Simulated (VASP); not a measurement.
# LaB2N3 (P-3m1) in VASP: a series of runs

LaB2N3 is run at these levels: r2SCAN+rVV10, PBEsol; tasks: single point, relaxation of cell and atoms.

Program: VASP 6.6.1. These are calculated values, not measurements. Logs are shortened: lines on timing, memory, paths and dates and some standing lists are left out, and cuts for length are marked.

## Step 1: The cell of the first run

Symmetry: P-3m1, No. 164, trigonal system. The conventional cell has a = 2.732 Å, b = 2.732 Å, c = 8.187 Å, α = 90.00°, β = 90.00°, γ = 120.00°. Within 3.5 Å of La (site symmetry -3m) lie 6 N at 2.63 Å and 6 La at 2.73 Å and 6 B at 3.10 Å. B (site symmetry 3m) has 6 N at 1.67 to 2.13 Å within 2.2 Å. Within 2.2 Å of N (site symmetry 3m) lie 3 B at 1.67 Å. N (site symmetry -3m) has 6 B at 2.13 Å and 12 N at 2.54 to 2.73 Å within 2.8 Å.

## Step 2: Single point, r2SCAN+rVV10

Contents of POSCAR:

```
LaB2N3
1.0
    2.7318742166      0.0000000000      0.0000000000
   -1.3659371083      2.3658724715      0.0000000000
    0.0000000000      0.0000000000      8.1871190528
La B N
1 2 3
Direct
    0.0000000000      0.0000000000      0.0000000000
    0.3333333333      0.6666666667      0.6741728557
    0.6666666667      0.3333333333      0.3258271443
    0.3333333333      0.6666666667      0.2571957255
    0.6666666667      0.3333333333      0.7428042745
    0.0000000000      0.0000000000      0.5000000000
```

Contents of INCAR.step1:

```
SYSTEM = LaB2N3
ALGO = Normal ; EDIFF = 1E-4
ENCUT = 520 ; GGA = PE
ISMEAR = -1 ; LASPH = .TRUE.
LCHARG = .FALSE. ; LREAL = .FALSE.
LWAVE = .TRUE. ; NBANDS = 25
NELM = 100 ; PREC = Accurate
SIGMA = 0.03
```

Contents of INCAR.step2:

```
SYSTEM = LaB2N3
ALGO = Normal ; BPARAM = 11.95
CPARAM = 0.0093 ; EDIFF = 1E-7
ENCUT = 520 ; ISIF = 2
ISMEAR = -1 ; ISTART = 1
IVDW_NL = 2 ; LASPH = .TRUE.
LCHARG = .FALSE. ; LMIXTAU = .TRUE.
LREAL = .FALSE. ; LUSE_VDW = .TRUE.
LWAVE = .FALSE. ; METAGGA = R2SCAN
NBANDS = 25 ; NELM = 100
PREC = Accurate ; SIGMA = 0.03
```

Contents of KPOINTS:

```
k-points
0
G
  12 12 4
  0 0 0
```

Potentials or basis: VASP PAW PBE potentials, release 64 (La, B, N).

Run with:

```sh
$ cat potpaw_PBE.64/La/POTCAR potpaw_PBE.64/B/POTCAR potpaw_PBE.64/N/POTCAR > POTCAR
$ cp INCAR.step1 INCAR
$ mpirun -np 1 vasp_std > vasp.out
$ cp INCAR.step2 INCAR
$ mpirun -np 1 vasp_std > vasp.out
```

OUTCAR:

```text
SYSTEM = LaB2N3
   BPARAM = 11.95
   EDIFF = 1E-7
   ENCUT = 520
   ISIF = 2
   ISMEAR = -1
   ISTART = 1
   IVDW_NL = 2
   LASPH = .TRUE.
   LREAL = .FALSE.
   METAGGA = R2SCAN
   NELM = 100
   PREC = Accurate

 ion  position               nearest neighbor table
   1  0.000  0.000  0.000-   4 2.63   5 2.63   4 2.63   5 2.63   5 2.63   4 2.63
   2  0.333  0.667  0.674-   5 1.67   5 1.67   5 1.67
   3  0.667  0.333  0.326-   4 1.67   4 1.67   4 1.67
   4  0.333  0.667  0.257-   3 1.67   3 1.67   3 1.67   1 2.63   1 2.63   1 2.63
   5  0.667  0.333  0.743-   2 1.67   2 1.67   2 1.67   1 2.63   1 2.63   1 2.63
   6  0.000  0.000  0.500-

  LATTYP: Found a hexagonal cell.
 ALAT       =     2.7318742166
 C/A-ratio  =     2.9968872663

  Lattice vectors:

 A1 = (   2.7318742166,   0.0000000000,   0.0000000000)
 A2 = (  -1.3659371083,   2.3658724715,   0.0000000000)
 A3 = (   0.0000000000,   0.0000000000,   8.1871190528)

Analysis of symmetry for initial positions (statically):
=====================================================================
 Subroutine PRICEL returns:
 Original cell was already a primitive cell.

 Routine SETGRP: Setting up the symmetry group for a
 hexagonal supercell.

 Subroutine GETGRP returns: Found 12 space group operations
 (whereof 12 operations were pure point group operations)
 out of a pool of 24 trial point group operations.

The static configuration has the point symmetry D_3d.

Analysis of symmetry for dynamics (positions and initial velocities):
=====================================================================
 Subroutine PRICEL returns:
 Original cell was already a primitive cell.

 Routine SETGRP: Setting up the symmetry group for a
 hexagonal supercell.

 Subroutine GETGRP returns: Found 12 space group operations
 (whereof 12 operations were pure point group operations)
 out of a pool of 24 trial point group operations.

The dynamic configuration has the point symmetry D_3d.

 Subroutine INISYM returns: Found 12 space group operations
 (whereof 12 operations are pure point group operations),
 and found     1 'primitive' translations

----------------------------------------------------------------------------------------

                                     Primitive cell

  volume of cell :      52.9155

  direct lattice vectors                    reciprocal lattice vectors
     2.731874217  0.000000000  0.000000000     0.366049064  0.211338526  0.000000000
    -1.365937108  2.365872471  0.000000000     0.000000000  0.422677051  0.000000000
     0.000000000  0.000000000  8.187119053     0.000000000  0.000000000  0.122143088

  length of vectors
     2.731874217  2.731874217  8.187119053     0.422677051  0.422677051  0.122143088

  position of ions in fractional coordinates (direct lattice)
     0.000000000  0.000000000  0.000000000
     0.333333333  0.666666667  0.674172856
     0.666666667  0.333333333  0.325827144
     0.333333333  0.666666667  0.257195725
     0.666666667  0.333333333  0.742804275
     0.000000000  0.000000000  0.500000000

  ion indices of the primitive-cell ions
   primitive index   ion index
                 1           1
                 2           2
                 3           3
                 4           4
                 5           5
                 6           6

----------------------------------------------------------------------------------------

 KPOINTS: k-points

Automatic generation of k-mesh.
 Grid dimensions read from file:
 generate k-points for:   12   12    4

 Generating k-lattice:

  Cartesian coordinates                     Fractional coordinates (reciprocal lattice)
     0.030504089  0.017611544  0.000000000     0.083333333 -0.000000000  0.000000000
     0.000000000  0.035223088  0.000000000     0.000000000  0.083333333  0.000000000
     0.000000000  0.000000000  0.030535772     0.000000000  0.000000000  0.250000000

  Length of vectors
     0.035223088  0.035223088  0.030535772

  Shift w.r.t. Gamma in fractional coordinates (k-lattice)
     0.000000000  0.000000000  0.000000000

 Subroutine IBZKPT returns following result:
 ===========================================

 Found     69 irreducible k-points:

 Following reciprocal coordinates:
            Coordinates               Weight
  0.000000  0.000000  0.000000      1.000000
  0.083333 -0.000000  0.000000      6.000000
  0.166667 -0.000000  0.000000      6.000000
  0.250000  0.000000  0.000000      6.000000
  0.333333 -0.000000  0.000000      6.000000
  0.416667 -0.000000  0.000000      6.000000
[... 16 lines left out ...]
  0.166667 -0.000000  0.250000      6.000000
  0.000000  0.166667  0.250000      6.000000
 [... further k-points ...]
   k-points           NKPTS =     69   k-points in BZ     NKDIM =     69   number of bands    NBANDS=     25
   number of dos      NEDOS =    301   number of ions     NIONS =      6
   total plane-waves  NPLWV =  25600
   dimension x,y,z NGX =    20 NGY =   20 NGZ =   64
   dimension x,y,z NGXF=    40 NGYF=   40 NGZF=  128
   ions per type =               1   2   3
   NGX,Y,Z   is equivalent  to a cutoff of  12.17, 12.17, 13.00 a.u.
   NGXF,Y,Z  is equivalent  to a cutoff of  24.34, 24.34, 25.99 a.u.
 SYSTEM =  LaB2N3
   PREC   = accura    normal or accurate (medium, high low for compatibility)
   ISTART =      1    job   : 0-new  1-cont  2-samecut
   ICHARG =      0    charge: 1-file 2-atom 10-const
   ISPIN  =      1    spin polarized calculation?
   LNONCOLLINEAR =      F non collinear calculations
   LSORBIT =      F    spin-orbit coupling
   LASPH  =      T    aspherical Exc in radial PAW
   ENCUT  =  520.0 eV  38.22 Ry    6.18 a.u.   5.08  5.08 15.22*2*pi/ulx,y,z
   NELM   =    100;   NELMIN=  2; NELMDL=  0     # of ELM steps
   EDIFF  = 0.1E-06   stopping-criterion for ELM
   LREAL  =      F    real-space projection
   EDIFFG = 0.1E-05   stopping-criterion for IOM
   NSW    =      0    number of steps for IOM
   IBRION =     -1    ionic relax: 0-MD 1-quasi-New 2-CG
   NFREE  =      0    steps in history (QN), initial steepest desc. (CG)
   ISIF   =      2    stress and relaxation
   ISYM   =      2    0-nonsym 1-usesym 2-fastsym
   POTIM  = 0.5000    time-step for ionic-motion
   TEBEG  =    0.0;   TEEND  =   0.0 temperature during run
   PSTRESS=    0.0 pullay stress
   NELECT =      32.0000    total number of electrons
   NUPDOWN=      -1.0000    fix difference up-down
   EMIN   =  10.00;   EMAX   =-10.00  energy-range for DOS
   EFERMI =   0.00;   METHOD = LEGACY
   ISMEAR =    -1;   SIGMA  =   0.03  broadening in eV -4-tet -1-fermi 0-gaus
   EFERMI_NEDOS =   21; number of points for ismear=-14 and -15
   IALGO  =     38    algorithm
   IMIX   =      4    mixing-type and parameters
     AMIX     =   0.40;   BMIX     =  1.00
     AMIX_MAG =   1.60;   BMIX_MAG =  1.00
  volume/ion in A,a.u.               =       8.82        59.52
  Fermi-wavevector in a.u.,A,eV,Ry     =   1.384407  2.616150 26.076690  1.916583
  Thomas-Fermi vector in A             =   2.508914
   LORBIT       =      0    0 simple, 1 ext, 2 COOP (PROOUT), +10 PAW based schemes
   METAGGA = R2SCAN    functional components
   LHFCALC =     F    Hartree Fock is set to
   AEXX    =    0.0000 exact exchange contribution
   IVDW_NL    =     2    kernel type
   BPARAM     =11.9500
   IVDW    =     0    specifies the selected vdW correction
   LEPSILON=     F    determine dielectric tensor
   LRPA    =     F    only Hartree local field effects (RPA)
 non-spin polarized calculation
  energy-cutoff  :      520.00
  volume of cell :       52.92
 maximum number of plane-waves:      1447
   NGX = 11   NGY = 11   NGZ = 31

 number of electron      32.0000001 magnetization

 Free energy of the ion-electron system (eV)
  ---------------------------------------------------
  ext. energy  EPLUGINS =         0.00000000
  ---------------------------------------------------
  free energy    TOTEN  =       -68.07601798 eV

  energy without entropy =      -68.06688624  energy(sigma->0) =      -68.07145211

 E-fermi :  10.1550     XC(G=0): -13.3981

 val. band max:       10.1449326901   @ k =   0.0000   0.0000   0.2500
 cond. band min:      10.1651350998   @ k =   0.1667   0.1667   0.5000
 fundamental gap:      0.0202024097
 Fermi energy:        10.1549719745

 k-point     1 :       0.0000    0.0000    0.0000
  band No.  band energies     occupation
      1     -25.2465      2.00000
      2     -10.5461      2.00000
      3      -9.4579      2.00000
      4      -6.0971      2.00000
      5      -5.0627      2.00000
      6      -2.0135      2.00000
[... 17 lines left out ...]
     24      14.9536      0.00000
     25      14.9536      0.00000

 k-point     2 :       0.0833   -0.0000    0.0000
  band No.  band energies     occupation
      1     -25.1057      2.00000
      2     -10.4014      2.00000
      3      -9.3298      2.00000
      4      -6.0024      2.00000
      5      -4.9652      2.00000
      6      -2.8707      2.00000
[... 17 lines left out ...]
     24      15.0132      0.00000
     25      15.1055      0.00000

 k-point     3 :       0.1667   -0.0000    0.0000
  band No.  band energies     occupation
      1     -24.6961      2.00000
      2      -9.9748      2.00000
      3      -8.9586      2.00000
      4      -5.7425      2.00000
      5      -5.0873      2.00000
      6      -4.4601      2.00000
[... 17 lines left out ...]
     24      15.0874      0.00000
     25      15.5971      0.00000

 k-point     4 :       0.2500    0.0000    0.0000
  band No.  band energies     occupation
      1     -24.0623      2.00000
      2      -9.2948      2.00000
      3      -8.4681      2.00000
      4      -7.1896      2.00000
      5      -5.3846      2.00000
      6      -4.1522      2.00000
[... 17 lines left out ...]
     24      15.0116      0.00000
     25      15.1254      0.00000

 k-point     5 :       0.3333   -0.0000    0.0000
  band No.  band energies     occupation
      1     -23.3063      2.00000
      2      -9.6645      2.00000
      3      -8.3724      2.00000
      4      -7.3863      2.00000
      5      -5.1077      2.00000
      6      -4.0626      2.00000
[... 17 lines left out ...]
     24      14.8040      0.00000
     25      15.1417      0.00000

 k-point     6 :       0.4167   -0.0000    0.0000
  band No.  band energies     occupation
      1     -22.6319      2.00000
      2     -11.1834      2.00000
      3      -7.3984      2.00000
      4      -6.6487      2.00000
      5      -5.1207      2.00000
      6      -4.4645      2.00000
[... 17 lines left out ...]
     24      15.0099      0.00000
     25      15.1832      0.00000
[... 393 lines left out ...]
 k-point    21 :       0.0833   -0.0000    0.2500
  band No.  band energies     occupation
      1     -25.1057      2.00000
      2     -10.5063      2.00000
      3      -9.0346      2.00000
      4      -6.6928      2.00000
      5      -4.3400      2.00000
      6      -2.8737      2.00000
[... 17 lines left out ...]
     24      15.0052      0.00000
     25      15.1205      0.00000

 k-point    22 :       0.0000    0.0833    0.2500
  band No.  band energies     occupation
      1     -25.1057      2.00000
      2     -10.5062      2.00000
      3      -9.0347      2.00000
      4      -6.6932      2.00000
      5      -4.3368      2.00000
      6      -2.8779      2.00000
[... 17 lines left out ...]
     24      15.0205      0.00000
     25      15.0863      0.00000

 k-point    23 :       0.1667   -0.0000    0.2500
  band No.  band energies     occupation
      1     -24.6961      2.00000
      2     -10.0795      2.00000
      3      -8.6753      2.00000
      4      -6.3743      2.00000
      5      -4.9540      2.00000
      6      -4.0431      2.00000
[... 17 lines left out ...]
     24      15.0930      0.00000
     25      15.7641      0.00000

 k-point    24 :       0.0000    0.1667    0.2500
  band No.  band energies     occupation
      1     -24.6961      2.00000
      2     -10.0787      2.00000
      3      -8.6772      2.00000
      4      -6.3812      2.00000
      5      -4.9096      2.00000
      6      -4.0859      2.00000
[... 17 lines left out ...]
     24      15.0891      0.00000
     25      15.6891      0.00000

 [... further k-points ...]

------------------------ aborting loop because EDIFF is reached ----------------------------------------

  FORCE on cell =-STRESS in cart. coord.  units (eV):
  Direction    XX          YY          ZZ          XY          YZ          ZX
  --------------------------------------------------------------------------------------
  -------------------------------------------------------------------------------------
  Total        0.0564257      0.0564257     -0.0378411     -0.0000000     -0.0000000      0.0000000
  in kB        1.7084569      1.7084569     -1.1457531     -0.0000000     -0.0000000      0.0000000
  external PRESSURE =       0.7570536 kB  Pullay stress =       0.0000000 kB

 VOLUME and BASIS-vectors are now :
 -----------------------------------------------------------------------------
  energy-cutoff  :      520.00
  volume of cell :       52.92
      direct lattice vectors                 reciprocal lattice vectors
     2.731874217  0.000000000  0.000000000     0.366049064  0.211338526  0.000000000
    -1.365937108  2.365872471  0.000000000     0.000000000  0.422677051  0.000000000
     0.000000000  0.000000000  8.187119053     0.000000000  0.000000000  0.122143088

 POSITION                                       TOTAL-FORCE (eV/Angst)
 -----------------------------------------------------------------------------------
      0.00000      0.00000      0.00000        -0.000000      0.000000      0.000000
     -0.00000      1.57725      5.51953        -0.000000     -0.000000     -0.010080
      1.36594      0.78862      2.66759         0.000000      0.000000      0.010080
     -0.00000      1.57725      2.10569         0.000000      0.000000     -0.037694
      1.36594      0.78862      6.08143        -0.000000     -0.000000      0.037694
      0.00000      0.00000      4.09356        -0.000000      0.000000      0.000000
 -----------------------------------------------------------------------------------
    total drift:                               -0.000000     -0.000000     -0.000000

  FREE ENERGIE OF THE ION-ELECTRON SYSTEM (eV)
  ---------------------------------------------------
  free  energy   TOTEN  =       -68.0760179838 eV

  energy  without entropy=      -68.0668862448  energy(sigma->0) =      -68.07145211
```

Run time: 6 min. Hardware: 1 thread of Intel Xeon 6975P-C (Granite Rapids), shared host; peak memory 0.35 GiB.

What came out:

```
Free energy            : -68.0760 eV
Pressure               : 0.1 GPa
Largest force          : 0.038 eV/Å
Band gap on the k mesh : zero (bands 16 and 17 overlap by 1.29 eV)
```

Forces on the atoms (eV/Å):
```
La   0.000  0.000  0.000
B    0.000  0.000 -0.010
B    0.000  0.000  0.010
N    0.000  0.000 -0.038
N    0.000  0.000  0.038
N    0.000  0.000  0.000
```

Caveat: the PAW data sets were made with another functional, which shifts forces and pressure a little; spin-orbit coupling is left out, which moves the levels of the heavy elements.

(Part 1 of 2 ends here.)

The gap in the log of VASP goes by the Fermi energy; the results here count the filled bands.